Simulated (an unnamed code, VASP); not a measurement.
# SbPt: VASP beside the unnamed code

```
Pt Sb
1.0
     4.06432    0.00000    0.00000
    -2.03216    3.51980    0.00000
     0.00000    0.00000    5.39607
Pt Sb
2 2
Direct
  0.00000 0.00000 0.50000
  0.00000 0.00000 0.00000
  0.66667 0.33333 0.75000
  0.33333 0.66667 0.25000
```

Change from the starting cell: volume scaled by 0.96.

Alike in both runs: task single point; functional PBEsol; k mesh 8 × 8 × 5; occupations fermi-dirac, width 0.05 eV; no spin polarisation.

```csv
,VASP,unnamed code
version,VASP 6.6.1,unnamed code
potentials or method,"VASP PAW PBE potentials, release 64 (Pt, Sb), cutoff 520 eV","all-electron LAPW, scalar-relativistic"
```

The unnamed code gave:

- gap on the k mesh at the Fermi level (eV): none
- pressure (GPa): 10.6
- traceless stress, the component that is largest in VASP (GPa): 0.15

Estimate VASP's values.

gap on the k mesh at the Fermi level (eV): none; pressure (GPa): 10.4; traceless stress, the component that is largest in VASP (GPa): 0.13.

VASP's potentials were made for PBE, not for PBEsol. A gap of «none» marks a metal or a gap that the smearing closes. The unnamed code ran all-electron here, and VASP with PAW potentials.

Spin-orbit coupling is off throughout.

Run times:

|  | VASP | unnamed code |
| --- | --- | --- |
| wall time | not given | 26 s |
| run on | 1 core | 2 threads |
| processor | Intel Xeon Platinum 8259CL (Skylake/Cascade Lake) | Arm Neoverse V1 |
| launch command | `mpirun -np 1 vasp_std > vasp.out` | `dft run input.yaml --threads 2 --pin off --max-ram 8192MiB --backend cpu --events-out ev --progress --plain --runs-dir out` |

Each run was timed once on a shared host, so it is rough. A run may also have computed things that aren't shown. The unnamed code was a development build. These times show the scale of the cost.
